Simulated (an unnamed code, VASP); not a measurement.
**One calculation of ZnSe, two programs**

Contents of INCAR:

```
PREC     = Accurate       # precision mode
ENCUT    = 520            # plane-wave cutoff, eV
EDIFF    = 1E-7           # SCF threshold, eV
ISMEAR   = 0              # smearing method
SIGMA    = 0.02           # smearing width, eV
LREAL    = F              # projectors in reciprocal space
LASPH    = T              # aspherical terms in the spheres
NELM     = 80             # most SCF steps
ALGO     = Normal         # electronic algorithm
ISIF     = 2              # what is computed and relaxed
LWAVE    = F              # write WAVECAR
LCHARG   = T              # write CHGCAR
GGA      = PE             # functional
LELF     = T              # ELF
LVHAR    = T            
NBANDS   = 16             # bands
```

File KPOINTS:

```
Automatic mesh
0
Gamma
  8 8 8
```

File POSCAR:

```
ZnSe
1.0
    0.0000000000      2.8767397239      2.8767397239
    2.8767397239      0.0000000000      2.8767397239
    2.8767397239      2.8767397239      0.0000000000
Zn Se
1 1
Direct
    0.0000000000      0.0000000000      0.0000000000
    0.7500000000      0.7500000000      0.7500000000
```

Input for the unnamed code:

```yaml
crystal:
  lattice:
    - [0.0, 2.8767397239, 2.8767397239]
    - [2.8767397239, 0.0, 2.8767397239]
    - [2.8767397239, 2.8767397239, 0.0]
  atoms:
    - { symbol: Zn, position: [0.0, 0.0, 0.0] }
    - { symbol: Se, position: [0.75, 0.75, 0.75] }
basis:
  ecutwfc: 420
kpoints:
  mp_grid: { grid: [8, 8, 8] }
hamiltonian:
  xc: pbe
scf:
  occupations: { method: gaussian, width: 0.02 }
output:
  forces: true
  stress: true
  eigenvalues: true
```

Alike in both runs: task single point; functional PBE; k mesh 8 × 8 × 8; occupations gaussian, width 0.02 eV; no spin polarisation.

```csv
,VASP,unnamed code
version,VASP 6.6.1,unnamed code
potentials or method,"VASP PAW PBE potentials, release 64 (Zn, Se)","scalar-relativistic, plane waves, PAW"
plane-wave cutoff (eV),520,420
valence electrons in the cell,18,28
```

|  | VASP | unnamed code | unnamed code less VASP |
| --- | --- | --- | --- |
| gap on the k mesh at the Fermi level (eV) | 1.11 | 1.11 | -0.001 |
| least direct gap on the mesh (eV) | 1.11 | 1.11 | -0.001 |
| pressure (GPa) | -0.4 | -0.6 | -0.18 |

VASP's potentials hold 18 valence electrons a cell and the unnamed code's 28, so a difference there can come from the potentials and not from the codes.

Time and hardware:

- unnamed code: 4.4 s of wall time on 1 thread (processor not recorded), started by `dft run input.yaml --threads 1 --pin off --max-ram 1331MiB --backend cpu --events-out ev --progress --plain --runs-dir out`.

Each time is that of a single run on a shared host, so it is rough. A time includes anything else that the run computed. The unnamed code was a development build.
